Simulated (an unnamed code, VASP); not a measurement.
# HfPt2: VASP beside the unnamed code

INCAR

```
SYSTEM = HfPt2
ALGO = Normal ; EDIFF = 1E-7
EDIFFG = -0.04 ; ENCUT = 600
GGA = PE ; IBRION = 2
ISIF = 3 ; ISMEAR = 0
LASPH = .True. ; LCHARG = .False.
LREAL = .False. ; LWAVE = .False.
NELM = 100 ; NSW = 90
PREC = Accurate ; SIGMA = 0.1
```

KPOINTS

```
k-points
0
Gamma
  4 4 6
  0 0 0
```

The input POSCAR:

```
HfPt2
1.0
    5.4846266039      0.0000000000      0.0000000000
    0.0000000000      5.4846266039      0.0000000000
    0.0000000000      0.0000000000      3.5326534874
Hf Pt
2 4
Direct
    0.0000000000      0.0000000000      0.0000000000
    0.5000000000      0.5000000000      0.5000000000
    0.3060000000      0.3060000000      0.0000000000
    0.1940000000      0.8060000000      0.5000000000
    0.6940000000      0.6940000000      0.0000000000
    0.8060000000      0.1940000000      0.5000000000
```

Input for the unnamed code:

```yaml
crystal:
  lattice:
    - [5.4846266039, 0.0, 0.0]
    - [0.0, 5.4846266039, 0.0]
    - [0.0, 0.0, 3.5326534874]
  atoms:
    - { symbol: Hf, position: [0.0, 0.0, 0.0] }
    - { symbol: Hf, position: [0.5, 0.5, 0.5] }
    - { symbol: Pt, position: [0.306, 0.306, 0.0] }
    - { symbol: Pt, position: [0.194, 0.806, 0.5] }
    - { symbol: Pt, position: [0.694, 0.694, 0.0] }
    - { symbol: Pt, position: [0.806, 0.194, 0.5] }
basis:
  ecutwfc: 420
kpoints:
  mp_grid: { grid: [4, 4, 6] }
hamiltonian:
  xc: pbe
scf:
  occupations: { method: gaussian, width: 0.1 }
  lower_state_search: "off"
output:
  forces: true
  stress: true
  eigenvalues: true
relax:
  adjacent_minimum: "off"
  f_tol: 0.04
  max_steps: 70
  cell: { stress_tol: 0.4 }
```

Alike in both runs: task relaxation of cell and atoms; functional PBE; k mesh 4 × 4 × 6; occupations gaussian, width 0.1 eV; no spin polarisation.

```csv
,VASP,unnamed code
version,VASP 6.6.1,unnamed code
potentials or method,"VASP PAW PBE potentials, release 64 (Hf_pv, Pt), cutoff 600 eV","scalar-relativistic, plane waves, PAW"
valence electrons in the cell,60,124
```

VASP gave:

| Quantity | Value |
| --- | --- |
| gap on the k mesh at the Fermi level, each at its own relaxed structure (eV) | none |
| relaxed volume (Å³/atom) | 23.60 |
| relaxed cell length with the largest relative difference (Å) | 4.582 |

Problem. Estimate the unnamed code's values.

Solution. gap on the k mesh at the Fermi level, each at its own relaxed structure (eV): none; relaxed volume (Å³/atom): 23.67; relaxed cell length with the largest relative difference (Å): 4.607.

A gap of «none» marks a metal or a gap that the smearing closes. VASP's potentials hold 60 valence electrons a cell and the unnamed code's 124, so a difference there can come from the potentials and not from the codes.

Spin-orbit coupling is off throughout. Noted on VASP's run: the volume moved by over 15 %.
